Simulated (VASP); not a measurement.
Input of a VASP 6.6.1 run:

Contents of INCAR:

```
SYSTEM = BN
PREC = Accurate ; ENCUT = 600
EDIFF = 1E-6 ; ISMEAR = 0
SIGMA = 0.01 ; LREAL = .False.
LASPH = .True. ; NELM = 120
ALGO = Normal ; ISIF = 2
LWAVE = .False. ; LCHARG = .False.
GGA = PS ; NBANDS = 16
GGA_COMPAT = .False.
```

Contents of KPOINTS:

```
Automatic mesh
0
Gamma
  9 9 4
  0 0 0
```

Contents of POSCAR:

```
BN
1.0
    2.4913353474      0.0000000000      0.0000000000
   -1.2456676737      2.1575597002      0.0000000000
    0.0000000000      0.0000000000      4.0010591824
B N
2 2
Direct
    0.0000000000      0.0000000000      0.0000000000
    0.0000000000      0.0000000000      0.5000000000
    0.3333333333      0.6666666667      0.2500000000
    0.6666666667      0.3333333333      0.7500000000
```

Potentials or basis: VASP PAW PBE potentials, release 64 (B, N).

Command:

```sh
$ cat potpaw_PBE.64/B/POTCAR potpaw_PBE.64/N/POTCAR > POTCAR
$ mpirun -np 1 vasp_std > vasp.out
```

(1) Estimate the band gap on the k mesh.

(2) What does it give for the pressure?

## Answers

(1) 1.62 eV (least direct gap 5.39 eV).

(2) -2.2 GPa.

Caveat: the PAW data sets were made with another functional, which shifts forces and pressure a little.

Cost: the PBEsol single point behind this (4 atoms in its input) took 12 s on one MPI rank of Intel Xeon 8481C. The host was shared with other jobs.
